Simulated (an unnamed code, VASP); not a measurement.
## One calculation of SiO2, two programs

```
Si O
1.0
     4.23579    0.00000    0.00000
     0.00000    4.23579    0.00000
     0.00000    0.00000    2.69048
Si O
2 4
Cartesian
  0.0000 0.0000 0.0000
  2.1179 2.1179 1.3452
  1.3003 1.3003 0.0000
  0.8176 3.4182 1.3452
  2.9355 2.9355 0.0000
  3.4182 0.8176 1.3452
```

Alike in both runs: functional PBE; k mesh 6 × 6 × 8; occupations fermi-dirac, width 0.02 eV; no spin polarisation.

The unnamed code relaxed the structure, and its values are those at the end. VASP's run is a single point on that final structure, the one shown.

|  | VASP | unnamed code |
| --- | --- | --- |
| version | VASP 6.6.1 | unnamed code |
| potentials or method | VASP PAW PBE potentials, release 64 (Si, O), cutoff 520 eV | plane waves, PAW |
| valence electrons in the cell | 32 | 32 |

```tsv
	VASP	unnamed code	unnamed code less VASP
pressure (GPa)	0.2	0.0	-0.13
rms of the force components (eV/Å)	0.009	0.000	-0.0086
```

Run times:

|  | unnamed code | VASP |
| --- | --- | --- |
| wall time | 31 s | not given |
| run on | 1 thread | 1 core |
| processor | Intel Xeon at 2.3 GHz | Intel Xeon 6975P-C (Granite Rapids) |
| launch command | not recorded | `mpirun -np 1 vasp_std > vasp.out` |

Each time is that of a single run on a shared host, so it is rough. The unnamed code's time covers its whole relaxation, of 9 steps. The unnamed code was a development build.
